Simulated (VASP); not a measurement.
# Mg2Ga2O3 (P3m1) in VASP: single point with PBE

Aim: the single point of Mg2Ga2O3 with PBE.

All numbers are computed with VASP 6.6.1; they aren't measurements. Logs are shortened: lines on timing, memory, paths and dates and some standing lists are left out, and cuts for length are marked.

## 1. The cell of the first run

The structure is trigonal, space group P3m1 (No. 156). The conventional cell has a = 3.394 Å, b = 3.394 Å, c = 10.469 Å, α = 90.00°, β = 90.00°, γ = 120.00°. Mg (site symmetry 3m) has 3 O at 2.10 Å within 2.8 Å. Within 2.9 Å of Mg (site symmetry 3m) lie 1 O at 2.16 Å. Ga (site symmetry 3m) has 4 O at 1.98 to 2.09 Å within 2.6 Å. Ga (site symmetry 3m) has 4 O at 1.93 to 2.08 Å within 2.6 Å. O (site symmetry 3m) has 4 Ga at 2.08 to 2.09 Å within 2.7 Å. Within 2.6 Å of O (site symmetry 3m) lie 1 Ga at 1.93 Å and 3 Mg at 2.10 Å. Within 2.6 Å of O (site symmetry 3m) lie 3 Ga at 1.98 Å and 1 Mg at 2.16 Å.

## 2. Single point, PBE (atoms taken out)

INCAR

```
PREC     = Accurate       # precision mode
ENCUT    = 600            # plane-wave cutoff, eV
EDIFF    = 1E-6           # SCF threshold, eV
ISMEAR   = 0              # smearing method
SIGMA    = 0.15           # smearing width, eV
LREAL    = F              # projectors in reciprocal space
LASPH    = T              # aspherical terms in the spheres
NELM     = 120            # most SCF steps
ALGO     = Normal         # electronic algorithm
ISIF     = 2              # what is computed and relaxed
LWAVE    = F              # write WAVECAR
LCHARG   = F              # write CHGCAR
GGA      = PE             # functional
NBANDS   = 33             # bands
GGA_COMPAT= F
```

KPOINTS

```
regular mesh
0
Gamma
  4 4 2
```

POSCAR

```
Mg2Ga2O3
1.0
    3.3938449222      0.0000000029      0.0000000000
   -1.6969224636      2.9391559177      0.0000000000
    0.0000000000      0.0000000000     10.4685945169
Mg Ga O
2 2 3
Direct
    0.6666666667      0.3333333333      0.2561427412
    0.3333333333      0.6666666667      0.4981807993
    0.6666666667      0.3333333333      0.7332709290
    0.3333333333      0.6666666667      0.9987418670
    0.6666666667      0.3333333333      0.9333233200
    0.3333333333      0.6666666667      0.1831668506
    0.3333333333      0.6666666667      0.7046579229
```

Potentials or basis: VASP PAW PBE potentials, release 64 (Mg, Ga_d, O).

The run is started by

```
$ cat potpaw_PBE.64/Mg/POTCAR potpaw_PBE.64/Ga_d/POTCAR potpaw_PBE.64/O/POTCAR > POTCAR
$ mpirun -np 1 vasp_std > vasp.out
```

OUTCAR:

```text
PREC = Accurate
   ENCUT = 600
   EDIFF = 1E-6
   ISMEAR = 0
   LREAL = F
   LASPH = T
   NELM = 120
   ISIF = 2
   GGA = PE

 ion  position               nearest neighbor table
   1  0.667  0.333  0.256-   6 2.10   6 2.10   6 2.10   2 3.20   2 3.20   2 3.20
   2  0.333  0.667  0.498-   7 2.16   3 3.15   3 3.15   3 3.15   1 3.20   1 3.20   1 3.20
   3  0.667  0.333  0.733-   7 1.98   7 1.98   7 1.98   5 2.09   2 3.15   2 3.15   2 3.15
   4  0.333  0.667  0.999-   6 1.93   5 2.08   5 2.08   5 2.08
   5  0.667  0.333  0.933-   4 2.08   4 2.08   4 2.08   3 2.09
   6  0.333  0.667  0.183-   4 1.93   1 2.10   1 2.10   1 2.10
   7  0.333  0.667  0.705-   3 1.98   3 1.98   3 1.98   2 2.16

  LATTYP: Found a hexagonal cell.
 ALAT       =     3.3938449222
 C/A-ratio  =     3.0845824594

  Lattice vectors:

 A1 = (   3.3938449222,   0.0000000029,   0.0000000000)
 A2 = (  -1.6969224636,   2.9391559177,   0.0000000000)
 A3 = (   0.0000000000,   0.0000000000,  10.4685945169)

Analysis of symmetry for initial positions (statically):
=====================================================================
 Subroutine PRICEL returns:
 Original cell was already a primitive cell.

 Routine SETGRP: Setting up the symmetry group for a
 hexagonal supercell.

 Subroutine GETGRP returns: Found  6 space group operations
 (whereof  6 operations were pure point group operations)
 out of a pool of 24 trial point group operations.

The static configuration has the point symmetry C_3v.

Analysis of symmetry for dynamics (positions and initial velocities):
=====================================================================
 Subroutine PRICEL returns:
 Original cell was already a primitive cell.

 Routine SETGRP: Setting up the symmetry group for a
 hexagonal supercell.

 Subroutine GETGRP returns: Found  6 space group operations
 (whereof  6 operations were pure point group operations)
 out of a pool of 24 trial point group operations.

The dynamic configuration has the point symmetry C_3v.

 Subroutine INISYM returns: Found  6 space group operations
 (whereof  6 operations are pure point group operations),
 and found     1 'primitive' translations

----------------------------------------------------------------------------------------

                                     Primitive cell

  volume of cell :     104.4246

  direct lattice vectors                    reciprocal lattice vectors
     3.393844922  0.000000003  0.000000000     0.294651059  0.170116868  0.000000000
    -1.696922464  2.939155918  0.000000000    -0.000000000  0.340233736  0.000000000
     0.000000000  0.000000000 10.468594517     0.000000000  0.000000000  0.095523807

  length of vectors
     3.393844922  3.393844922 10.468594517     0.340233736  0.340233736  0.095523807

  position of ions in fractional coordinates (direct lattice)
     0.666666667  0.333333333  0.256142741
     0.333333333  0.666666667  0.498180799
     0.666666667  0.333333333  0.733270929
     0.333333333  0.666666667  0.998741867
     0.666666667  0.333333333  0.933323320
     0.333333333  0.666666667  0.183166851
     0.333333333  0.666666667  0.704657923

  ion indices of the primitive-cell ions
   primitive index   ion index
                 1           1
                 2           2
                 3           3
                 4           4
                 5           5
                 6           6
                 7           7

----------------------------------------------------------------------------------------

 KPOINTS: regular mesh

Automatic generation of k-mesh.
 Grid dimensions read from file:
 generate k-points for:    4    4    2

 Generating k-lattice:

  Cartesian coordinates                     Fractional coordinates (reciprocal lattice)
     0.073662765  0.042529217  0.000000000     0.250000000  0.000000000  0.000000000
    -0.000000000  0.085058434  0.000000000     0.000000000  0.250000000  0.000000000
     0.000000000  0.000000000  0.047761903     0.000000000  0.000000000  0.500000000

  Length of vectors
     0.085058434  0.085058434  0.047761903

  Shift w.r.t. Gamma in fractional coordinates (k-lattice)
     0.000000000  0.000000000  0.000000000

 Subroutine IBZKPT returns following result:
 ===========================================

 Found      8 irreducible k-points:

 Following reciprocal coordinates:
            Coordinates               Weight
  0.000000  0.000000  0.000000      1.000000
  0.250000  0.000000  0.000000      6.000000
  0.500000  0.000000  0.000000      3.000000
  0.250000  0.250000  0.000000      6.000000
  0.000000  0.000000  0.500000      1.000000
  0.250000  0.000000  0.500000      6.000000
  0.500000  0.000000  0.500000      3.000000
  0.250000  0.250000  0.500000      6.000000
   k-points           NKPTS =      8   k-points in BZ     NKDIM =      8   number of bands    NBANDS=     33
   number of dos      NEDOS =    301   number of ions     NIONS =      7
   total plane-waves  NPLWV =  65856
   dimension x,y,z NGX =    28 NGY =   28 NGZ =   84
   dimension x,y,z NGXF=    56 NGYF=   56 NGZF=  168
   ions per type =               2   2   3
   NGX,Y,Z   is equivalent  to a cutoff of  13.72, 13.72, 13.34 a.u.
   NGXF,Y,Z  is equivalent  to a cutoff of  27.43, 27.43, 26.68 a.u.
 SYSTEM =  unknown system
   PREC   = accura    normal or accurate (medium, high low for compatibility)
   ISTART =      0    job   : 0-new  1-cont  2-samecut
   ICHARG =      2    charge: 1-file 2-atom 10-const
   ISPIN  =      1    spin polarized calculation?
   LNONCOLLINEAR =      F non collinear calculations
   LSORBIT =      F    spin-orbit coupling
   LASPH  =      T    aspherical Exc in radial PAW
   ENCUT  =  600.0 eV  44.10 Ry    6.64 a.u.   6.78  6.78 20.91*2*pi/ulx,y,z
   NELM   =    120;   NELMIN=  2; NELMDL= -5     # of ELM steps
   EDIFF  = 0.1E-05   stopping-criterion for ELM
   LREAL  =      F    real-space projection
   EDIFFG = 0.1E-04   stopping-criterion for IOM
   NSW    =      0    number of steps for IOM
   IBRION =     -1    ionic relax: 0-MD 1-quasi-New 2-CG
   NFREE  =      0    steps in history (QN), initial steepest desc. (CG)
   ISIF   =      2    stress and relaxation
   ISYM   =      2    0-nonsym 1-usesym 2-fastsym
   POTIM  = 0.5000    time-step for ionic-motion
   TEBEG  =    0.0;   TEEND  =   0.0 temperature during run
   PSTRESS=    0.0 pullay stress
   NELECT =      48.0000    total number of electrons
   NUPDOWN=      -1.0000    fix difference up-down
   EMIN   =  10.00;   EMAX   =-10.00  energy-range for DOS
   EFERMI =   0.00;   METHOD = LEGACY
   ISMEAR =     0;   SIGMA  =   0.15  broadening in eV -4-tet -1-fermi 0-gaus
   EFERMI_NEDOS =   21; number of points for ismear=-14 and -15
   IALGO  =     38    algorithm
   IMIX   =      4    mixing-type and parameters
     AMIX     =   0.40;   BMIX     =  1.00
     AMIX_MAG =   1.60;   BMIX_MAG =  1.00
  volume/ion in A,a.u.               =      14.92       100.67
  Fermi-wavevector in a.u.,A,eV,Ry     =   1.263439  2.387553 21.718679  1.596278
  Thomas-Fermi vector in A             =   2.396796
   LORBIT       =      0    0 simple, 1 ext, 2 COOP (PROOUT), +10 PAW based schemes
   GGA     = PE    functional components
   LHFCALC =     F    Hartree Fock is set to
   AEXX    =    0.0000 exact exchange contribution
   IVDW    =     0    specifies the selected vdW correction
   LEPSILON=     F    determine dielectric tensor
   LRPA    =     F    only Hartree local field effects (RPA)
 non-spin polarized calculation
 Gauss-broadening in eV      SIGMA  =   0.15
  energy-cutoff  :      600.00
  volume of cell :      104.42
 maximum number of plane-waves:      3498
 NGX is ok and might be reduce to    28

 number of electron      48.0000011 magnetization

 Free energy of the ion-electron system (eV)
  ---------------------------------------------------
  ext. energy  EPLUGINS =         0.00000000
  ---------------------------------------------------
  free energy    TOTEN  =       -32.93135006 eV

  energy without entropy =      -32.91619272  energy(sigma->0) =      -32.92377139

 E-fermi :   5.0254     XC(G=0):  -9.8842

 val. band max:        4.9813983627   @ k =   0.2500   0.0000   0.5000
 cond. band min:       5.2668384142   @ k =   0.5000   0.0000   0.5000
 fundamental gap:      0.2854400515
 Fermi energy:         5.0254171273

 k-point     1 :       0.0000    0.0000    0.0000
  band No.  band energies     occupation
      1     -16.5123      2.00000
      2     -16.0456      2.00000
      3     -15.0780      2.00000
      4     -11.3954      2.00000
      5     -11.3954      2.00000
      6     -11.3182      2.00000
[... 25 lines left out ...]
     32      11.8210      0.00000
     33      11.8210      0.00000

 k-point     2 :       0.2500    0.0000    0.0000
  band No.  band energies     occupation
      1     -16.2755      2.00000
      2     -15.9154      2.00000
      3     -14.9531      2.00000
      4     -11.3346      2.00000
      5     -11.3102      2.00000
      6     -11.2643      2.00000
[... 25 lines left out ...]
     32      11.5873      0.00000
     33      11.8225      0.00000

 k-point     3 :       0.5000    0.0000    0.0000
  band No.  band energies     occupation
      1     -16.0113      2.00000
      2     -15.8108      2.00000
      3     -14.8212      2.00000
      4     -11.2917      2.00000
      5     -11.2424      2.00000
      6     -11.2277      2.00000
[... 25 lines left out ...]
     32      11.2026      0.00000
     33      11.5443      0.00000

 k-point     4 :       0.2500    0.2500    0.0000
  band No.  band energies     occupation
      1     -16.0155      2.00000
      2     -15.8109      2.00000
      3     -14.8221      2.00000
      4     -11.2838      2.00000
      5     -11.2622      2.00000
      6     -11.2278      2.00000
[... 25 lines left out ...]
     32      10.2359      0.00000
     33      10.4621      0.00000

 k-point     5 :       0.0000    0.0000    0.5000
  band No.  band energies     occupation
      1     -16.5122      2.00000
      2     -16.0459      2.00000
      3     -15.0779      2.00000
      4     -11.3954      2.00000
      5     -11.3954      2.00000
      6     -11.3182      2.00000
[... 25 lines left out ...]
     32      11.8144      0.00000
     33      12.4645      0.00000

 k-point     6 :       0.2500    0.0000    0.5000
  band No.  band energies     occupation
      1     -16.2754      2.00000
      2     -15.9156      2.00000
      3     -14.9531      2.00000
      4     -11.3346      2.00000
      5     -11.3102      2.00000
      6     -11.2643      2.00000
[... 25 lines left out ...]
     32      11.8743      0.00000
     33      11.9673      0.00000

 k-point     7 :       0.5000    0.0000    0.5000
  band No.  band energies     occupation
      1     -16.0112      2.00000
      2     -15.8108      2.00000
      3     -14.8213      2.00000
      4     -11.2917      2.00000
      5     -11.2424      2.00000
      6     -11.2276      2.00000
[... 25 lines left out ...]
     32      11.2119      0.00000
     33      11.5796      0.00000

 k-point     8 :       0.2500    0.2500    0.5000
  band No.  band energies     occupation
      1     -16.0155      2.00000
      2     -15.8110      2.00000
      3     -14.8221      2.00000
      4     -11.2838      2.00000
      5     -11.2622      2.00000
      6     -11.2278      2.00000
[... 25 lines left out ...]
     32      10.3590      0.00000
     33      10.6824      0.00000

------------------------ aborting loop because EDIFF is reached ----------------------------------------

  FORCE on cell =-STRESS in cart. coord.  units (eV):
  Direction    XX          YY          ZZ          XY          YZ          ZX
  --------------------------------------------------------------------------------------
  -------------------------------------------------------------------------------------
  Total        0.1327784      0.1327784      0.2086443      0.0000000      0.0000000     -0.0000000
  in kB        2.0372056      2.0372056      3.2012099      0.0000000      0.0000000     -0.0000000
  external PRESSURE =       2.4252070 kB  Pullay stress =       0.0000000 kB

 VOLUME and BASIS-vectors are now :
 -----------------------------------------------------------------------------
  energy-cutoff  :      600.00
  volume of cell :      104.42
      direct lattice vectors                 reciprocal lattice vectors
     3.393844922  0.000000003  0.000000000     0.294651059  0.170116868  0.000000000
    -1.696922464  2.939155918  0.000000000    -0.000000000  0.340233736  0.000000000
     0.000000000  0.000000000 10.468594517     0.000000000  0.000000000  0.095523807

 POSITION                                       TOTAL-FORCE (eV/Angst)
 -----------------------------------------------------------------------------------
      1.69692      0.97972      2.68145         0.000000      0.000000      0.026146
     -0.00000      1.95944      5.21525         0.000000      0.000000     -0.010388
      1.69692      0.97972      7.67632         0.000000     -0.000000     -0.025259
     -0.00000      1.95944     10.45542        -0.000000     -0.000000     -0.007122
      1.69692      0.97972      9.77058         0.000000      0.000000     -0.008305
     -0.00000      1.95944      1.91750         0.000000      0.000000      0.041809
     -0.00000      1.95944      7.37678        -0.000000      0.000000     -0.016880
 -----------------------------------------------------------------------------------
    total drift:                               -0.000000      0.000000      0.001333

  FREE ENERGIE OF THE ION-ELECTRON SYSTEM (eV)
  ---------------------------------------------------
  free  energy   TOTEN  =       -32.9313500575 eV

  energy  without entropy=      -32.9161927153  energy(sigma->0) =      -32.92377139
```

Wall time 46 s (1 thread of Intel Xeon 8481C, shared host); peak memory 0.26 GiB.

What came out:

```yaml
Free_energy: -32.9314 eV
Pressure: 0.2 GPa
Largest_force: 0.042 eV/Å
Band_gap_on_the_k_mesh: zero (bands 24 and 25 overlap by 2.69 eV)
```

Forces in eV/Å, atoms in the order of the input:
```
Mg   0.000  0.000  0.026
Mg   0.000  0.000 -0.010
Ga   0.000  0.000 -0.025
Ga   0.000  0.000 -0.007
O    0.000  0.000 -0.008
O    0.000  0.000  0.042
O    0.000  0.000 -0.017
```

Caveat: the k points lie up to 0.53 Å⁻¹ apart, too coarse for converged energies and pressures of a metal; the cell differs from its parent crystal (atoms taken out).

The gap in the log of VASP goes by the Fermi energy; the results here count the filled bands.